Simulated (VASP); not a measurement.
# MnO (Fm-3m) in VASP: notebook, part 2 of 2

VASP 6.6.1.

### Step 3. Single point, PBE

Input file INCAR:

```
ALGO     = Normal         # electronic algorithm
EDIFF    = 1E-6           # SCF threshold, eV
ENCUT    = 520            # plane-wave cutoff, eV
GGA      = PE             # functional
ISIF     = 2              # what is computed and relaxed
ISMEAR   = -1             # smearing method
LASPH    = True           # aspherical terms in the spheres
LCHARG   = False          # write CHGCAR
LREAL    = False          # projectors in reciprocal space
LWAVE    = False          # write WAVECAR
NBANDS   = 16             # bands
NELM     = 100            # most SCF steps
PREC     = Accurate       # precision mode
SIGMA    = 0.1            # smearing width, eV
```

Input file KPOINTS:

```
k-points
0
Gamma
  8 8 8
```

Input file POSCAR:

```
MnO
1.0
    0.0000000000      2.2040000000      2.2040000000
    2.2040000000      0.0000000000      2.2040000000
    2.2040000000      2.2040000000      0.0000000000
Mn O
1 1
Direct
    0.0000000000      0.0000000000      0.0000000000
    0.5000000000      0.5000000000      0.5000000000
```

Potentials or basis: VASP PAW PBE potentials, release 64 (Mn_pv, O).

Command:

```
$ cat potpaw_PBE.64/Mn_pv/POTCAR potpaw_PBE.64/O/POTCAR > POTCAR
$ mpirun -np 1 vasp_std > vasp.out
```

OUTCAR:

```text
EDIFF = 1E-6
   ENCUT = 520
   GGA = PE
   ISIF = 2
   ISMEAR = -1
   LASPH = True
   LREAL = False
   NELM = 100
   PREC = Accurate

 ion  position               nearest neighbor table
   1  0.000  0.000  0.000-   2 2.20   2 2.20   2 2.20   2 2.20   2 2.20   2 2.20
   2  0.500  0.500  0.500-   1 2.20   1 2.20   1 2.20   1 2.20   1 2.20   1 2.20

  LATTYP: Found a face centered cubic cell.
 ALAT       =     4.4080000000

  Lattice vectors:

 A1 = (   0.0000000000,   2.2040000000,   2.2040000000)
 A2 = (   2.2040000000,   0.0000000000,   2.2040000000)
 A3 = (   2.2040000000,   2.2040000000,   0.0000000000)

Analysis of symmetry for initial positions (statically):
=====================================================================
 Subroutine PRICEL returns:
 Original cell was already a primitive cell.

 Routine SETGRP: Setting up the symmetry group for a
 face centered cubic supercell.

 Subroutine GETGRP returns: Found 48 space group operations
 (whereof 48 operations were pure point group operations)
 out of a pool of 48 trial point group operations.

The static configuration has the point symmetry O_h .

[... 153 lines left out ...]
  ext. energy  EPLUGINS =         0.00000000
  ---------------------------------------------------
  free energy    TOTEN  =       -14.46860438 eV

  energy without entropy =      -14.24686902  energy(sigma->0) =      -14.35773670

 E-fermi :   7.3488     XC(G=0): -12.1541

 val. band max:        7.3423408438   @ k =   0.5000   0.2500   0.1250
 cond. band min:       7.3533128318   @ k =   0.5000   0.1250   0.0000
 fundamental gap:      0.0109719880
 Fermi energy:         7.3488041044

 k-point     1 :       0.0000    0.0000    0.0000
  band No.  band energies     occupation
      1     -40.7649      2.00000
      2     -40.7649      2.00000
      3     -40.7649      2.00000
      4     -13.0250      2.00000
      5       3.5053      2.00000
      6       3.5053      2.00000
[... 433 lines left out ...]
      3     -40.7811      2.00000
      4     -12.0419      2.00000
      5       0.0821      2.00000
      6       1.4591      2.00000
[... 8 lines left out ...]
     15      18.1079      0.00000
     16      20.9038      0.00000

 [... further k-points ...]
[... 5 lines left out ...]
  --------------------------------------------------------------------------------------
  -------------------------------------------------------------------------------------
  Total       -4.1081374     -4.1081374     -4.1081374     -0.0000000     -0.0000000      0.0000000
  in kB     -307.3907385   -307.3907385   -307.3907385     -0.0000000     -0.0000000      0.0000000
  external PRESSURE =    -307.3907385 kB  Pullay stress =       0.0000000 kB

 VOLUME and BASIS-vectors are now :
 -----------------------------------------------------------------------------
  energy-cutoff  :      520.00
  volume of cell :       21.41
      direct lattice vectors                 reciprocal lattice vectors
     0.000000000  2.204000000  2.204000000    -0.226860254  0.226860254  0.226860254
     2.204000000  0.000000000  2.204000000     0.226860254 -0.226860254  0.226860254
     2.204000000  2.204000000  0.000000000     0.226860254  0.226860254 -0.226860254

 POSITION                                       TOTAL-FORCE (eV/Angst)
 -----------------------------------------------------------------------------------
      0.00000      0.00000      0.00000         0.000000      0.000000     -0.000000
      2.20400      2.20400      2.20400        -0.000000      0.000000      0.000000
 -----------------------------------------------------------------------------------
    total drift:                                0.000000     -0.000000     -0.000000

  FREE ENERGIE OF THE ION-ELECTRON SYSTEM (eV)
  ---------------------------------------------------
  free  energy   TOTEN  =       -14.4686043762 eV

  energy  without entropy=      -14.2468690245  energy(sigma->0) =      -14.35773670
```

stdout:

```text
POSCAR found type information on POSCAR MnO
 POSCAR found :  2 types and       2 ions
 scaLAPACK will be used
 LDA part: xc-table for (Slater+PW92), standard interpolation
 POSCAR, INCAR and KPOINTS ok, starting setup
 FFT: planning ... GRIDC
 FFT: planning ... GRID_SOFT
 FFT: planning ... GRID
 WAVECAR not read
 entering main loop
```

Wall time 11 s (1 thread of AMD EPYC 7R13 (Zen 3), shared host); peak memory 0.11 GiB.

What came out:

| Item | Value |
| --- | --- |
| Free energy | -14.4686 eV |
| Pressure | -30.7 GPa |

Levels at points of the mesh, in eV from the Fermi level:
```
           k point  band 7  band 8  band 9  band 10  band 11  band 12  band 13  band 14
(0.00, 0.00, 0.00)   -3.84   -1.19   -1.19    -1.19    -0.62    -0.62     0.49    14.94
(0.50, 0.00, 0.00)   -5.60   -0.16   -0.16     0.01     1.79     1.79     4.43     8.74
(0.50, 0.50, 0.00)   -4.80   -2.42   -0.12     0.18     0.19     0.19     6.47     8.54
```

Caveat: an odd number of electrons without spin polarisation forces a metal; a magnetic or distorted state may lie lower; the run has no spin polarisation; semilocal functionals often make such compounds metallic where correlation or magnetic order opens a gap, which also shifts bond lengths. With open d or f shells a metallic result of PBE can be an artefact of self-interaction; +U or a hybrid may open a gap.

### Step 4. Single point, PBE

Input file INCAR:

```
SYSTEM = MnO
  PREC = Accurate
  ENCUT = 520
  EDIFF = 1E-7
  ISMEAR = -1
  SIGMA = 0.1
  LREAL = .FALSE.
  LASPH = .TRUE.
  NELM = 60
  ALGO = Normal
  ISIF = 2
  LWAVE = .FALSE.
  LCHARG = .FALSE.
  GGA = PE
  NBANDS = 16
```

Input file KPOINTS:

```
regular mesh
0
G
  8 8 8
  0 0 0
```

POSCAR is that of step 3.

Potentials or basis: VASP PAW PBE potentials, release 64 (Mn_pv, O).

Command:

```
$ cat potpaw_PBE.64/Mn_pv/POTCAR potpaw_PBE.64/O/POTCAR > POTCAR
$ mpirun -np 1 vasp_std > vasp.out
```

OUTCAR:

```text
SYSTEM = MnO
   PREC = Accurate
   ENCUT = 520
   EDIFF = 1E-7
   ISMEAR = -1
   LREAL = .FALSE.
   LASPH = .TRUE.
   NELM = 60
   ISIF = 2
   GGA = PE

 ion  position               nearest neighbor table
   1  0.000  0.000  0.000-   2 2.20   2 2.20   2 2.20   2 2.20   2 2.20   2 2.20
   2  0.500  0.500  0.500-   1 2.20   1 2.20   1 2.20   1 2.20   1 2.20   1 2.20

  LATTYP: Found a face centered cubic cell.
 ALAT       =     4.4080000000

  Lattice vectors:

[... 191 lines left out ...]
      6       3.5057      2.00000
[... 433 lines left out ...]
      3     -40.7809      2.00000
      4     -12.0415      2.00000
      5       0.0823      2.00000
      6       1.4594      2.00000
[... 8 lines left out ...]
     15      18.1079      0.00000
     16      20.9038      0.00000

 [... further k-points ...]
[... 5 lines left out ...]
  --------------------------------------------------------------------------------------
  -------------------------------------------------------------------------------------
  Total       -4.1133698     -4.1133698     -4.1133698      0.0000000      0.0000000      0.0000000
  in kB     -307.7822525   -307.7822525   -307.7822525      0.0000000      0.0000000      0.0000000
  external PRESSURE =    -307.7822525 kB  Pullay stress =       0.0000000 kB

 VOLUME and BASIS-vectors are now :
 -----------------------------------------------------------------------------
  energy-cutoff  :      520.00
  volume of cell :       21.41
      direct lattice vectors                 reciprocal lattice vectors
     0.000000000  2.204000000  2.204000000    -0.226860254  0.226860254  0.226860254
     2.204000000  0.000000000  2.204000000     0.226860254 -0.226860254  0.226860254
     2.204000000  2.204000000  0.000000000     0.226860254  0.226860254 -0.226860254

 POSITION                                       TOTAL-FORCE (eV/Angst)
 -----------------------------------------------------------------------------------
      0.00000      0.00000      0.00000        -0.000000      0.000000      0.000000
      2.20400      2.20400      2.20400         0.000000      0.000000     -0.000000
 -----------------------------------------------------------------------------------
    total drift:                                0.000000     -0.000000     -0.000000

  FREE ENERGIE OF THE ION-ELECTRON SYSTEM (eV)
  ---------------------------------------------------
  free  energy   TOTEN  =       -14.4686044437 eV

  energy  without entropy=      -14.2468725159  energy(sigma->0) =      -14.35773848
```

stdout:

```text
POSCAR found type information on POSCAR MnO
 POSCAR found :  2 types and       2 ions
 scaLAPACK will be used
 LDA part: xc-table for (Slater+PW92), standard interpolation
 POSCAR, INCAR and KPOINTS ok, starting setup
 FFT: planning ... GRIDC
 FFT: planning ... GRID_SOFT
 FFT: planning ... GRID
 WAVECAR not read
 entering main loop
```

Wall time 12 s (1 thread of AMD EPYC 7R13 (Zen 3), shared host); peak memory 0.11 GiB.

What came out:

```yaml
Free_energy: -14.4686 eV
Pressure: -30.8 GPa
```

Caveat: an odd number of electrons without spin polarisation forces a metal; a magnetic or distorted state may lie lower; the run has no spin polarisation; semilocal functionals often make such compounds metallic where correlation or magnetic order opens a gap, which also shifts bond lengths.
